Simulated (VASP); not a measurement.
Input of a VASP 6.6.1 run:

INCAR

```
  ALGO = Normal
  DIPOL = 0.5 0.5 0.650
  EDIFF = 1E-6
  ENCUT = 400
  GGA = PE
  GGA_COMPAT = F
  IDIPOL = 3
  ISIF = 2
  ISMEAR = 1
  IVDW = 12
  LASPH = T
  LCHARG = T
  LDIPOL = T
  LELF = T
  LREAL = F
  LVACPOTAV = T
  LVHAR = T
  LWAVE = F
  NBANDS = 26
  NELM = 120
  NELMDL = -8
  PREC = Accurate
  SIGMA = 0.1
```

File KPOINTS:

```
k-points
0
Gamma
  15 15 1
```

The input POSCAR:

```
Ir
1.0
    2.6983368907      0.0000000000      0.0000000000
   -1.3491684453      2.3368282954      0.0000000000
    0.0000000000      0.0000000000     27.4504499104
Ir
4
Direct
    0.3333333333      0.6666666667      0.5285097960
    0.0000000000      1.0000000000      0.6105137921
    0.6666666667      0.3333333333      0.6910727575
    0.3333333333      0.6666666667      0.7709842376
```

Potentials or basis: VASP PAW PBE potentials, release 64 (Ir).

Launch:

```bash
$ cat potpaw_PBE.64/Ir/POTCAR > POTCAR
$ mpirun -np 1 vasp_std > vasp.out
```

(1) What does it give for the dispersion energy per atom?

(2) What does it give for the largest force?

Results:

(1) -0.546 eV.

(2) 0.520 eV/Å.

Run time: the PBE+D3(BJ) single point behind this (4 atoms in its input) took 6.4 min of wall time on one MPI rank of Intel Xeon 8481C. The host was shared with other jobs.
